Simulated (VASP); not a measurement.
# Ag (Fm-3m) in VASP: notebook

Ag is run at these levels: PBEsol; tasks: relaxation of cell and atoms, single point.

All numbers are computed with VASP 6.6.1; they aren't measurements. Logs are shortened: lines on timing, memory, paths and dates and some standing lists are left out, and cuts for length are marked.

## 1. The cell of the first run

The structure is cubic, space group Fm-3m (No. 225). Conventional cell: a = 3.935 Å, b = 3.935 Å, c = 3.935 Å, α = 90.00°, β = 90.00°, γ = 90.00°. Ag (site symmetry m-3m) has 12 Ag at 2.78 Å within 3.7 Å.

## 2. Relaxation of cell and atoms, PBEsol, target pressure 13 GPa, at which the enthalpy is minimised

INCAR

```
PREC = Accurate
ENCUT = 500
EDIFF = 1E-7
ISMEAR = -1
SIGMA = 0.05
LREAL = F
LASPH = T
NELM = 120
ALGO = Normal
ISIF = 3
LWAVE = F
LCHARG = F
GGA = PS
IBRION = 2
NSW = 60
EDIFFG = -0.005
PSTRESS = 130.0
GGA_COMPAT = F
NELMIN = 4
```

KPOINTS

```
Automatic mesh
0
Gamma
  17 17 17
```

POSCAR

```
Ag
1.0
    0.0000000000      1.9674692580      1.9674692580
    1.9674692580      0.0000000000      1.9674692580
    1.9674692580      1.9674692580      0.0000000000
Ag
1
Direct
    0.0000000000      0.0000000000      0.0000000000
```

Potentials or basis: VASP PAW PBE potentials, release 64 (Ag).

Command:

```bash
cat potpaw_PBE.64/Ag/POTCAR > POTCAR
mpirun -np 1 vasp_std > vasp.out
```

OUTCAR:

```text
PREC = Accurate
   ENCUT = 500
   EDIFF = 1E-7
   ISMEAR = -1
   LREAL = F
   LASPH = T
   NELM = 120
   ISIF = 3
   GGA = PS
   IBRION = 2
   NSW = 60
   EDIFFG = -0.005
   PSTRESS = 130.0
   NELMIN = 4

 ion  position               nearest neighbor table
   1  0.000  0.000  0.000-

  LATTYP: Found a face centered cubic cell.
 ALAT       =     3.9349385160

  Lattice vectors:

 A1 = (   0.0000000000,   1.9674692580,   1.9674692580)
 A2 = (   1.9674692580,   0.0000000000,   1.9674692580)
 A3 = (   1.9674692580,   1.9674692580,   0.0000000000)

Analysis of symmetry for initial positions (statically):
=====================================================================
 Subroutine PRICEL returns:
 Original cell was already a primitive cell.

 Routine SETGRP: Setting up the symmetry group for a
 face centered cubic supercell.

 Subroutine GETGRP returns: Found 48 space group operations
 (whereof 48 operations were pure point group operations)
 out of a pool of 48 trial point group operations.

The static configuration has the point symmetry O_h .

Analysis of symmetry for dynamics (positions and initial velocities):
=====================================================================
 Subroutine PRICEL returns:
 Original cell was already a primitive cell.

 Routine SETGRP: Setting up the symmetry group for a
 face centered cubic supercell.

 Subroutine GETGRP returns: Found 48 space group operations
 (whereof 48 operations were pure point group operations)
 out of a pool of 48 trial point group operations.

The dynamic configuration has the point symmetry O_h .

 Subroutine INISYM returns: Found 48 space group operations
 (whereof 48 operations are pure point group operations),
 and found     1 'primitive' translations

----------------------------------------------------------------------------------------

                                     Primitive cell

  volume of cell :      15.2319

  direct lattice vectors                    reciprocal lattice vectors
     0.000000000  1.967469258  1.967469258    -0.254133577  0.254133577  0.254133577
     1.967469258  0.000000000  1.967469258     0.254133577 -0.254133577  0.254133577
     1.967469258  1.967469258  0.000000000     0.254133577  0.254133577 -0.254133577

  length of vectors
     2.782421708  2.782421708  2.782421708     0.440172267  0.440172267  0.440172267

  position of ions in fractional coordinates (direct lattice)
     0.000000000  0.000000000  0.000000000

[... 79 lines left out ...]
   IBRION =      2    ionic relax: 0-MD 1-quasi-New 2-CG
   NFREE  =      1    steps in history (QN), initial steepest desc. (CG)
   ISIF   =      3    stress and relaxation
   ISYM   =      2    0-nonsym 1-usesym 2-fastsym
   POTIM  = 0.5000    time-step for ionic-motion
   TEBEG  =    0.0;   TEEND  =   0.0 temperature during run
   PSTRESS=  130.0 pullay stress
   NELECT =      11.0000    total number of electrons
   NUPDOWN=      -1.0000    fix difference up-down
   EMIN   =  10.00;   EMAX   =-10.00  energy-range for DOS
   EFERMI =   0.00;   METHOD = LEGACY
   ISMEAR =    -1;   SIGMA  =   0.05  broadening in eV -4-tet -1-fermi 0-gaus
   EFERMI_NEDOS =   21; number of points for ismear=-14 and -15
   IALGO  =     38    algorithm
   IMIX   =      4    mixing-type and parameters
     AMIX     =   0.40;   BMIX     =  1.00
     AMIX_MAG =   1.60;   BMIX_MAG =  1.00
  volume/ion in A,a.u.               =      15.23       102.79
  Fermi-wavevector in a.u.,A,eV,Ry     =   1.468772  2.775577 29.351736  2.157292
  Thomas-Fermi vector in A             =   2.584230
   LORBIT       =      0    0 simple, 1 ext, 2 COOP (PROOUT), +10 PAW based schemes
   GGA     = PS    functional components
   LHFCALC =     F    Hartree Fock is set to
   AEXX    =    0.0000 exact exchange contribution
   IVDW    =     0    specifies the selected vdW correction
   LEPSILON=     F    determine dielectric tensor
   LRPA    =     F    only Hartree local field effects (RPA)
 conjugate gradient relaxation of ions
 non-spin polarized calculation
  energy-cutoff  :      500.00
  volume of cell :       15.23
 maximum number of plane-waves:       394
   NGX = 11   NGY = 11   NGZ = 11

--------------------------------------- Ionic step        1  -------------------------------------------

 number of electron      10.9999994 magnetization

 Free energy of the ion-electron system (eV)
  ---------------------------------------------------
  ext. energy  EPLUGINS =         0.00000000
  ---------------------------------------------------
  free energy    TOTEN  =        -3.25477041 eV

  energy without entropy =       -3.25210489  energy(sigma->0) =       -3.25343765

------------------------ aborting loop because EDIFF is reached ----------------------------------------

  FORCE on cell =-STRESS in cart. coord.  units (eV):
  Direction    XX          YY          ZZ          XY          YZ          ZX
  --------------------------------------------------------------------------------------
  -------------------------------------------------------------------------------------
  Total        1.2506613      1.2506613      1.2506613     -0.0000000      0.0000000      0.0000000
  in kB      131.5516949    131.5516949    131.5516949     -0.0000000      0.0000000      0.0000000
  external PRESSURE =       1.5516949 kB  Pullay stress =     130.0000000 kB
[... 24 lines left out ...]
--------------------------------------- Ionic step        2  -------------------------------------------

 number of electron      10.9999993 magnetization

 E-fermi :   9.9896     XC(G=0): -13.0864

 val. band max:        9.9211508334   @ k =  -0.4706   0.1176   0.0588
 cond. band min:      10.0135696416   @ k =  -0.3529   0.1765   0.0000
 fundamental gap:      0.0924188082
 Fermi energy:         9.9895935068

 k-point     1 :       0.0000    0.0000    0.0000
  band No.  band energies     occupation
      1       1.1803      2.00000
      2       4.6518      2.00000
      3       4.6518      2.00000
      4       4.6518      2.00000
      5       5.9229      2.00000
      6       5.9229      2.00000
      7      26.0471      0.00000
      8      30.2791      0.00000
      9      30.2791      0.00000
[... 312 lines left out ...]
--------------------------------------- Ionic step        3  -------------------------------------------

 number of electron      10.9999994 magnetization

 Free energy of the ion-electron system (eV)
  ---------------------------------------------------
  ext. energy  EPLUGINS =         0.00000000
  ---------------------------------------------------
  free energy    TOTEN  =        -3.25571105 eV

  energy without entropy =       -3.25303427  energy(sigma->0) =       -3.25437266

 E-fermi :  10.0120     XC(G=0): -13.0950

 val. band max:        9.9416358791   @ k =  -0.4706   0.1176   0.0588
 cond. band min:      10.0365182874   @ k =  -0.3529   0.1765   0.0000
 fundamental gap:      0.0948824083
 Fermi energy:        10.0119736465

 k-point     1 :       0.0000    0.0000    0.0000
  band No.  band energies     occupation
      1       1.1907      2.00000
      2       4.6675      2.00000
      3       4.6675      2.00000
      4       4.6675      2.00000
      5       5.9417      2.00000
      6       5.9417      2.00000
      7      26.0705      0.00000
      8      30.3107      0.00000
      9      30.3107      0.00000
[... 308 lines left out ...]
  energy  without entropy=       -3.2530342740  energy(sigma->0) =       -3.25437266

  enthalpy is  TOTEN    =        -2.0188665662 eV   P V=        1.2368444871

 reached required accuracy - stopping structural energy minimisation
```

OSZICAR:

```text
N       E                     dE             d eps       ncg     rms          rms(c)
DAV:   1     0.426587147639E+02    0.42659E+02   -0.56686E+03  3074   0.109E+03
DAV:   2    -0.328381065826E+01   -0.45943E+02   -0.44148E+02  3036   0.209E+02
DAV:   3    -0.364227118374E+01   -0.35846E+00   -0.35832E+00  3431   0.221E+01
[... 18 lines left out ...]
DAV:   1    -0.325598733012E+01    0.14130E-02   -0.52504E-03  3009   0.907E-01    0.105E-01
DAV:   2    -0.325571821847E+01    0.26911E-03   -0.11270E-03  2995   0.373E-01    0.344E-02
DAV:   3    -0.325571141384E+01    0.68046E-05   -0.19714E-05  3056   0.452E-02    0.221E-02
DAV:   4    -0.325571106975E+01    0.34409E-06   -0.26571E-06  3121   0.153E-02    0.121E-03
DAV:   5    -0.325571105332E+01    0.16431E-07   -0.23687E-08  1892   0.173E-03
   3 F= -.20188666E+01 E0= -.20175282E+01  d E =-.554662E-05
```

CONTCAR:

```text
Ag
   1.00000000000000
    -0.0000000000000000    1.9679653341427832    1.9679653341427832
     1.9679653341427832    0.0000000000000000    1.9679653341427832
     1.9679653341427832    1.9679653341427832    0.0000000000000000
  Ag
     1
Direct
     0.0000000000000000    0.0000000000000000    0.0000000000000000

  0.00000000E+00  0.00000000E+00  0.00000000E+00
```

Wall time 27 s (1 thread of Intel Xeon (Emerald Rapids), shared host); peak memory 0.15 GiB.

Results:

```yaml
Free_energy: -3.2557 eV
Relaxed_volume: 15.24 Å³/atom
Relaxed_cell: a = 2.783 Å, b = 2.783 Å, c = 2.783 Å, α = 60.00°, β = 60.00°, γ = 60.00°
Space_group_after_relaxing_to_0.1_Å: Fm-3m (No. 225)
Energy_change_on_relaxing_the_run_minimises_the_enthalpy: -0.9 meV/atom
Ionic_steps: 3
Pressure_after_relaxing: 13.0 GPa
Band_gap_on_the_k_mesh: zero (an odd number of electrons rules out a gap without spin polarisation)
```

The path:
| step | energy change (eV) | largest force (eV/Å) | pressure (GPa) | volume (Å³) |
| --- | --- | --- | --- | --- |
| 1 | 0.0000 | 0.0000 | 13.16 | 15.23 |
| 2 | -0.0026 | 0.0000 | 12.77 | 15.26 |
| 3 | -0.0009 | 0.0000 | 13.00 | 15.24 |

Final structure:
```
Ag
1.0
     0.00000    1.96797    1.96797
     1.96797    0.00000    1.96797
     1.96797    1.96797    0.00000
Ag
1
Direct
  0.00000 0.00000 0.00000
```

Levels at points of the mesh, in eV from the Fermi level:
| k point | band 4 | band 5 | band 6 | band 7 | band 8 | band 9 |
| --- | --- | --- | --- | --- | --- | --- |
| (0.00, 0.00, 0.00) | -5.34 | -4.07 | -4.07 | 16.06 | 20.30 | 20.30 |

Caveat: the cell is relaxed towards a set pressure, so the run minimises the enthalpy, not the energy; the PAW data sets were made with another functional, which shifts forces and pressure a little.

## 3. Single point, PBEsol

This run uses another cell than the first one, of 15.27 Å³/atom.

INCAR

```
PREC     = Accurate       # precision mode
ENCUT    = 500            # plane-wave cutoff, eV
EDIFF    = 1E-6           # SCF threshold, eV
ISMEAR   = -1             # smearing method
SIGMA    = 0.05           # smearing width, eV
LREAL    = F              # projectors in reciprocal space
LASPH    = T              # aspherical terms in the spheres
NELM     = 120            # most SCF steps
ALGO     = Normal         # electronic algorithm
ISIF     = 2              # what is computed and relaxed
LWAVE    = F              # write WAVECAR
LCHARG   = F              # write CHGCAR
GGA      = PS             # functional
NBANDS   = 12             # bands
GGA_COMPAT= F
```

KPOINTS is that of step 2.

POSCAR

```
Ag
1.0
    0.0000000000      1.9691535165      1.9691535165
    1.9691535165      0.0000000000      1.9691535165
    1.9691535165      1.9691535165      0.0000000000
Ag
1
Direct
    0.0000000000      0.0000000000      0.0000000000
```

Potentials or basis: VASP PAW PBE potentials, release 64 (Ag).

Command:

```bash
cat potpaw_PBE.64/Ag/POTCAR > POTCAR
mpirun -np 1 vasp_std > vasp.out
```

Wall time 18 s (1 thread of Intel Xeon 8481C, shared host); peak memory 0.15 GiB.

Results (log left out):

```
Free energy            : -3.2579 eV
Pressure               : 12.7 GPa
Band gap on the k mesh : zero (an odd number of electrons rules out a gap without spin polarisation)
```

Levels at points of the mesh, in eV from the Fermi level:
```tsv
k point	band 4	band 5	band 6	band 7	band 8	band 9
(0.00, 0.00, 0.00)	-5.34	-4.07	-4.07	16.06	20.29	20.29
```

Caveat: the cell stands under pressure; the PAW data sets were made with another functional, which shifts forces and pressure a little.

The gap in the log of VASP goes by the Fermi energy; the results here count the filled bands.